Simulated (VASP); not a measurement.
# InP (F-43m) in VASP: notebook

InP is run at these levels: PBEsol; tasks: elastic constants.

All numbers are computed with VASP 6.6.1; they aren't measurements. Logs are shortened: lines on timing, memory, paths and dates and some standing lists are left out, and cuts for length are marked.

## (1) The cell of the first run

The structure is cubic, space group F-43m (No. 216). Conventional cell: a = 5.488 Å, b = 5.488 Å, c = 5.488 Å, α = 90.00°, β = 90.00°, γ = 90.00°. Within 3.1 Å of In (site symmetry -43m) lie 4 P at 2.38 Å. Within 3.1 Å of P (site symmetry -43m) lie 4 In at 2.38 Å.

## (2) Elastic constants, PBEsol

Contents of INCAR:

```
SYSTEM = InP
PREC = Accurate
ENCUT = 600
EDIFF = 1E-8
ISMEAR = 0
SIGMA = 0.01
LREAL = .FALSE.
LASPH = .TRUE.
NELM = 80
ALGO = Normal
ISIF = 3
LWAVE = .FALSE.
LCHARG = .TRUE.
GGA = PS
NBANDS = 16
IBRION = 6
NFREE = 2
POTIM = 0.015
NSW = 1
```

Contents of KPOINTS:

```
regular mesh
0
G
  10 10 10
  0 0 0
```

Contents of POSCAR:

```
InP
1.0
    0.0000000000      2.7440511973      2.7440511973
    2.7440511973      0.0000000000      2.7440511973
    2.7440511973      2.7440511973      0.0000000000
In P
1 1
Direct
    0.0000000000      0.0000000000      0.0000000000
    0.7500000000      0.7500000000      0.7500000000
```

Potentials or basis: VASP PAW PBE potentials, release 64 (In_d, P).

The run is started by

```
$ cat potpaw_PBE.64/In_d/POTCAR potpaw_PBE.64/P/POTCAR > POTCAR
$ mpirun -np 1 vasp_std > vasp.out
```

OUTCAR:

```text
SYSTEM = InP
   PREC = Accurate
   ENCUT = 600
   EDIFF = 1E-8
   ISMEAR = 0
   LREAL = .FALSE.
   LASPH = .TRUE.
   NELM = 80
   ISIF = 3
   GGA = PS
   IBRION = 6
   NFREE = 2
   POTIM = 0.015
   NSW = 1

 ion  position               nearest neighbor table
   1  0.000  0.000  0.000-   2 2.38   2 2.38   2 2.38   2 2.38
   2  0.750  0.750  0.750-   1 2.38   1 2.38   1 2.38   1 2.38

  LATTYP: Found a face centered cubic cell.
 ALAT       =     5.4881023946

  Lattice vectors:

 A1 = (   0.0000000000,   2.7440511973,   2.7440511973)
 A2 = (   2.7440511973,   0.0000000000,   2.7440511973)
 A3 = (   2.7440511973,   2.7440511973,   0.0000000000)

Analysis of symmetry for initial positions (statically):
=====================================================================
 Subroutine PRICEL returns:
 Original cell was already a primitive cell.

 Routine SETGRP: Setting up the symmetry group for a
 face centered cubic supercell.

 Subroutine GETGRP returns: Found 24 space group operations
 (whereof 24 operations were pure point group operations)
 out of a pool of 48 trial point group operations.

The static configuration has the point symmetry T_d .

Analysis of symmetry for dynamics (positions and initial velocities):
=====================================================================
 Subroutine PRICEL returns:
 Original cell was already a primitive cell.

 Routine SETGRP: Setting up the symmetry group for a
 face centered cubic supercell.

 Subroutine GETGRP returns: Found 24 space group operations
 (whereof 24 operations were pure point group operations)
 out of a pool of 48 trial point group operations.

The dynamic configuration has the point symmetry T_d .

 Subroutine INISYM returns: Found 24 space group operations
 (whereof 24 operations are pure point group operations),
 and found     1 'primitive' translations

----------------------------------------------------------------------------------------

                                     Primitive cell

  volume of cell :      41.3244

  direct lattice vectors                    reciprocal lattice vectors
     0.000000000  2.744051197  2.744051197    -0.182212344  0.182212344  0.182212344
     2.744051197  0.000000000  2.744051197     0.182212344 -0.182212344  0.182212344
     2.744051197  2.744051197  0.000000000     0.182212344  0.182212344 -0.182212344

  length of vectors
     3.880674419  3.880674419  3.880674419     0.315601037  0.315601037  0.315601037

  position of ions in fractional coordinates (direct lattice)
     0.000000000  0.000000000  0.000000000
     0.750000000  0.750000000  0.750000000

  ion indices of the primitive-cell ions
   primitive index   ion index
                 1           1
                 2           2

----------------------------------------------------------------------------------------

 KPOINTS: regular mesh

Automatic generation of k-mesh.
 Grid dimensions read from file:
 generate k-points for:   10   10   10

[... 96 lines left out ...]
 Gauss-broadening in eV      SIGMA  =   0.01
  energy-cutoff  :      600.00
  volume of cell :       41.32
 maximum number of plane-waves:      1411
   NGX = 15   NGY = 15   NGZ = 15

--------------------------------------- Ionic step        1  -------------------------------------------

 number of electron      17.9999996 magnetization

 Free energy of the ion-electron system (eV)
  ---------------------------------------------------
  ext. energy  EPLUGINS =         0.00000000
  ---------------------------------------------------
  free energy    TOTEN  =        -8.61895380 eV

  energy without entropy =       -8.61895380  energy(sigma->0) =       -8.61895380

------------------------ aborting loop because EDIFF is reached ----------------------------------------

  FORCE on cell =-STRESS in cart. coord.  units (eV):
  Direction    XX          YY          ZZ          XY          YZ          ZX
  --------------------------------------------------------------------------------------
  -------------------------------------------------------------------------------------
  Total        5.6578090      5.6578090      5.6578090     -0.0000000     -0.0000000     -0.0000000
  in kB      219.3573743    219.3573743    219.3573743     -0.0000000     -0.0000000     -0.0000000
  external PRESSURE =     219.3573743 kB  Pullay stress =       0.0000000 kB
[... 89 lines left out ...]
  FREE ENERGIE OF THE ION-ELECTRON SYSTEM (eV)
  ---------------------------------------------------
  free  energy   TOTEN  =        -8.5290924854 eV

  energy  without entropy=       -8.5290924854  energy(sigma->0) =       -8.52909249

[... ionic steps 4 to 14 ...]

--------------------------------------- Ionic step       15  -------------------------------------------

 number of electron      17.9999998 magnetization

------------------------ aborting loop because EDIFF is reached ----------------------------------------
[... 67 lines left out ...]
--------------------------------------- Ionic step       17  -------------------------------------------

 number of electron      17.9999996 magnetization

 Free energy of the ion-electron system (eV)
  ---------------------------------------------------
  ext. energy  EPLUGINS =         0.00000000
  ---------------------------------------------------
  free energy    TOTEN  =        -8.61747489 eV

  energy without entropy =       -8.61747489  energy(sigma->0) =       -8.61747489

 E-fermi :   7.6413     XC(G=0): -10.3769

 val. band max:        7.5582617354   @ k =   0.0000   0.0000   0.0000
 cond. band min:       8.7594818704   @ k =   0.0000   0.5000   0.5000
 fundamental gap:      1.2012201350
 Fermi energy:         7.6413379497

 k-point     1 :       0.0000    0.0000    0.0000
  band No.  band energies     occupation
      1      -7.2355      2.00000
      2      -7.2287      2.00000
      3      -7.2201      2.00000
      4      -6.9443      2.00000
      5      -6.9442      2.00000
      6      -5.5867      2.00000
[... 433 lines left out ...]
      3      -7.0742      2.00000
      4      -7.0259      2.00000
      5      -6.8911      2.00000
      6      -3.2895      2.00000
[... 8 lines left out ...]
     15      18.3805      0.00000
     16      21.3145      0.00000

 [... further k-points ...]
[... 5 lines left out ...]
  --------------------------------------------------------------------------------------
  -------------------------------------------------------------------------------------
  Total        5.6565580      5.6621582      5.6621582      0.0000000     -0.2749524      0.0000000
  in kB      219.3088735    219.5259961    219.5259961      0.0000000    -10.6601066      0.0000000
  external PRESSURE =     219.4536219 kB  Pullay stress =       0.0000000 kB
[... 17 lines left out ...]
  FREE ENERGIE OF THE ION-ELECTRON SYSTEM (eV)
  ---------------------------------------------------
  free  energy   TOTEN  =        -8.6174748933 eV

  energy  without entropy=       -8.6174748933  energy(sigma->0) =       -8.61747489

 INTERNAL STRAIN TENSORS FROM STRAINED CELLS
 ============================================

 INTERNAL STRAIN TENSOR FOR ION    1 for displacements in x,y,z  (eV/Angst):
          X           Y           Z          XY          YZ          ZX
  --------------------------------------------------------------------------------
  x    -0.00000     0.00000     0.00000    -0.00000   -18.34704     0.00000
  y    -0.00000     0.00000     0.00000     0.00000     0.00000   -18.34701
  z    -0.00000     0.00000    -0.00000   -18.34716     0.00000     0.00000

 INTERNAL STRAIN TENSORS FROM DISPLACED ATOMS
 ============================================

 INTERNAL STRAIN TENSOR FOR ION    1 for displacements in x,y,z  (eV/Angst):
          X           Y           Z          XY          YZ          ZX
  --------------------------------------------------------------------------------
  x    -0.00000     0.00000     0.00000     0.00000   -18.34469     0.00000
  y     0.00000    -0.00000     0.00000     0.00000     0.00000   -18.34469
  z     0.00000     0.00000    -0.00000   -18.34469     0.00000     0.00000

 INTERNAL STRAIN TENSOR FOR ION    2 for displacements in x,y,z  (eV/Angst):
          X           Y           Z          XY          YZ          ZX
  --------------------------------------------------------------------------------
  x    -0.00000    -0.00000    -0.00000     0.00000    18.33728     0.00000
  y    -0.00000    -0.00000    -0.00000     0.00000     0.00000    18.33728
  z    -0.00000    -0.00000    -0.00000    18.33728     0.00000     0.00000

 Eigenvectors and eigenvalues of the dynamical matrix
 ----------------------------------------------------

   1 f  =   11.475656 THz    72.103672 2PiTHz  382.786676 cm-1    47.459478 meV
             X         Y         Z           dx          dy          dz
      0.000000  0.000000  0.000000    -0.000000    0.460801    0.000000
      4.116077  4.116077  4.116077     0.000000   -0.887503    0.000000
[... 21 lines left out ...]
   6 f/i=    0.001579 THz     0.009923 2PiTHz    0.052680 cm-1     0.006531 meV
             X         Y         Z           dx          dy          dz
      0.000000  0.000000  0.000000    -0.125993   -0.542217   -0.691223
      4.116077  4.116077  4.116077    -0.065417   -0.281525   -0.358890

--------------------------------------------------------------------------------------------------------

 ELASTIC MODULI CONTR FROM IONIC RELAXATION (kBar)
 Direction    XX          YY          ZZ          XY          YZ          ZX
 --------------------------------------------------------------------------------
 XX          -0.0000      0.0000      0.0000      0.0000     -0.0000      0.0000
 YY           0.0000     -0.0000      0.0000      0.0000      0.0000     -0.0000
 ZZ           0.0000      0.0000     -0.0000     -0.0000      0.0000      0.0000
 XY           0.0000      0.0000     -0.0000   -992.4406     -0.0000     -0.0000
 YZ          -0.0000      0.0000      0.0000     -0.0000   -992.4406      0.0000
 ZX           0.0000     -0.0000      0.0000     -0.0000      0.0000   -992.4406
 --------------------------------------------------------------------------------

 TOTAL ELASTIC MODULI (kBar)
 Direction    XX          YY          ZZ          XY          YZ          ZX
 --------------------------------------------------------------------------------
 XX        1496.2338   1248.8217   1248.8217     -0.0000     -0.0000     -0.0000
 YY        1248.8217   1496.2338   1248.8217     -0.0000      0.0000     -0.0000
 ZZ        1248.8217   1248.8217   1496.2338     -0.0000      0.0000     -0.0000
 XY          -0.0000     -0.0000     -0.0000    331.1880     -0.0000     -0.0000
 YZ          -0.0000      0.0000      0.0000     -0.0000    331.1880      0.0000
 ZX          -0.0000     -0.0000     -0.0000     -0.0000      0.0000    331.1880
 --------------------------------------------------------------------------------
```

It took 39 min on 1 thread of Intel Xeon 8259CL, shared host; peak memory 0.48 GiB.

Results:

```
Elastic constants C11, C12, C44                         : 172, 147, 33 GPa
Voigt bulk modulus                                      : 155 GPa
Highest phonon frequency at Γ, LO-TO splitting left out : 383 cm⁻¹
```

Phonon frequencies in cm⁻¹ (negative: imaginary):
| q point | frequencies |
| --- | --- |
| (0.000, 0.000, 0.000) | 0 0 0 383 383 383 |

Elastic tensor in Voigt notation (GPa, in the Cartesian axes of the cell as first typed):
```
172 147 147   0   0   0
147 172 147   0   0   0
147 147 172   0   0   0
  0   0   0  33   0   0
  0   0   0   0  33   0
  0   0   0   0   0  33
```

Clamped-ion elastic tensor (GPa):
```
172 147 147   0   0   0
147 172 147   0   0   0
147 147 172   0   0   0
  0   0   0 132   0   0
  0   0   0   0 132   0
  0   0   0   0   0 132
```

On the elastic constants: the cell is under a pressure of 21.9 GPa, the mean of the first three numbers on the first "in kB" line of OUTCAR. By convention, VASP's IBRION = 6 tables give the curvature of the energy in logarithmic strain, while the moduli and stability follow from the slopes of stress against strain. In a stressed cell the two differ by the pressure in the nine constants of the upper-left block (C11, C12, …, C33). So 21.9 GPa was added to those nine, and the others, such as C44, are unchanged. That makes C11 172 GPa in place of 150, and the Voigt bulk modulus 155 GPa in place of 133. The table in the OUTCAR excerpt is as VASP printed it.

Caveat: the cell is under stress, which shifts elastic constants; the PAW data sets were made with another functional, which shifts forces and pressure a little; spin-orbit coupling is left out, which moves the levels of the heavy elements.

## (3) Elastic constants, PBEsol

This run uses another cell than the first one, of 22.43 Å³/atom.

Contents of INCAR:

```
PREC = Accurate
ENCUT = 600
EDIFF = 1E-8
ISMEAR = 0
SIGMA = 0.01
LREAL = F
LASPH = T
NELM = 100
ALGO = Normal
ISIF = 3
LWAVE = F
LCHARG = F
GGA = PS
IBRION = 6
NFREE = 2
POTIM = 0.015
NSW = 1
```

Contents of KPOINTS:

```
Automatic mesh
0
Gamma
  10 10 10
```

Contents of POSCAR:

```
InP
1.0
    0.0000000000      2.8203469900      2.8203469900
    2.8203469900      0.0000000000      2.8203469900
    2.8203469900      2.8203469900      0.0000000000
In P
1 1
Direct
    0.0000000000      0.0000000000      0.0000000000
    0.7500000000      0.7500000000      0.7500000000
```

Potentials or basis: VASP PAW PBE potentials, release 64 (In_d, P).

The run is started by

```
$ cat potpaw_PBE.64/In_d/POTCAR potpaw_PBE.64/P/POTCAR > POTCAR
$ mpirun -np 1 vasp_std > vasp.out
```

Wall time 32 min (1 thread of Intel Xeon 8259CL, shared host); peak memory 0.47 GiB.

The run converged. Its results:

```yaml
Elastic_constants_C11_C12_C44: 136, 102, 42 GPa
Voigt_bulk_modulus: 113 GPa
Highest_phonon_frequency_at_Γ_LO-TO_splitting_left_out: 346 cm⁻¹
```

Phonon frequencies in cm⁻¹ (negative: imaginary):
```tsv
q point	frequencies
(0.000, 0.000, 0.000)	0 0 0 346 346 346
```

Elastic tensor in Voigt notation (GPa, in the Cartesian axes of the cell as first typed):
```
136 102 102   0   0   0
102 136 102   0   0   0
102 102 136   0   0   0
  0   0   0  42   0   0
  0   0   0   0  42   0
  0   0   0   0   0  42
```

Clamped-ion elastic tensor (GPa):
```
136 102 102   0   0   0
102 136 102   0   0   0
102 102 136   0   0   0
  0   0   0 103   0   0
  0   0   0   0 103   0
  0   0   0   0   0 103
```

On the elastic constants: here the cell is under a pressure of 11.0 GPa, so 11.0 GPa was added to the nine constants of the upper-left block (C11, C12, …, C33). That makes C11 136 GPa in place of 126, and the Voigt bulk modulus 113 GPa in place of 102.

Caveat: the cell is under stress, which shifts elastic constants; the PAW data sets were made with another functional, which shifts forces and pressure a little; spin-orbit coupling is left out, which moves the levels of the heavy elements.
